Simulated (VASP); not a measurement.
Input of a VASP 6.6.1 run:

INCAR

```
ALGO = Normal ; EDIFF = 1E-6
ENCUT = 500 ; GGA = PE
GGA_COMPAT = F ; ISIF = 2
ISMEAR = 0 ; LASPH = T
LCHARG = F ; LREAL = F
LWAVE = F ; NBANDS = 20
NELM = 120 ; PREC = Accurate
SIGMA = 0.1
```

Contents of KPOINTS:

```
k-points
0
Gamma
  2 2 1
```

File POSCAR:

```
BiAu
1.0
    2.2231616056     -2.2009520000      0.0000000000
    2.2231616056      2.2009520000      0.0000000000
   -0.1656758554      0.0000000000      5.7035559620
Bi Au
1 1
Direct
    0.0000000000      0.0000000000      0.5000000000
    0.0000000000      0.0000000000      0.0000000000
```

Potentials or basis: VASP PAW PBE potentials, release 64 (Bi_d, Au).

Launch:

```bash
$ cat potpaw_PBE.64/Bi_d/POTCAR potpaw_PBE.64/Au/POTCAR > POTCAR
$ mpirun -np 1 vasp_std > vasp.out
```

Q: Predict the pressure.

A: 2.8 GPa.

Q: Estimate the band gap on the k mesh.

A: 1.13 eV.

Stress tensor (GPa, compression positive):
```
-6.44  0.00 -1.95
 0.00 -5.72  0.00
-1.95  0.00 20.64
```

Caveat: the k points lie up to 1.10 Å⁻¹ apart, too coarse for converged energies, forces and pressures; spin-orbit coupling is left out, which moves the levels of the heavy elements. A k mesh can miss the band edges.

Cost: the PBE single point behind this (2 atoms in its input) needed 7.2 s of wall time on one MPI rank of Intel Xeon 8481C. The host was shared, so the time is rough.
